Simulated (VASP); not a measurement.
Here is a VASP 6.6.1 calculation.

The input INCAR:

```
ALGO = Fast ; EDIFF = 1E-7
ENCUT = 520 ; GGA = PE
ISIF = 2 ; ISMEAR = 0
LASPH = True ; LCHARG = True
LELF = True ; LREAL = False
LVHAR = True ; LWAVE = False
NBANDS = 16 ; NELM = 80
PREC = Accurate ; SIGMA = 0.15
```

File KPOINTS:

```
k-points
0
Gamma
  24 24 12
```

The input POSCAR:

```
Ir
1.0
    2.9638319907      0.0000000000      0.0000000000
   -1.4819159954      2.5667537965      0.0000000000
    0.0000000000      0.0000000000      3.8454849492
Ir
2
Direct
    0.6666666667      0.3333333333      0.7500000000
    0.3333333333      0.6666666667      0.2500000000
```

Potentials or basis: VASP PAW PBE potentials, release 64 (Ir).

Launch:

```bash
$ cat potpaw_PBE.64/Ir/POTCAR > POTCAR
$ mpirun -np 1 vasp_std > vasp.out
```

Problem. Predict the band gap on the k mesh.

Solution. Zero (bands 9 and 10 overlap by 1.81 eV).

Problem. Predict the pressure.

Solution. 16.6 GPa.

Stress tensor (GPa, compression positive):
```
-0.27  0.00  0.00
 0.00 -0.27  0.00
 0.00  0.00 50.40
```

Caveat: the stress differs along the axes, from -0 to 50 GPa; spin-orbit coupling is left out, which moves the levels of the heavy elements.

The PBE single point behind this (2 atoms in its input) took 2 min (wall time) on one MPI rank of Intel Xeon 6975P-C (Granite Rapids). The host was shared with other jobs.
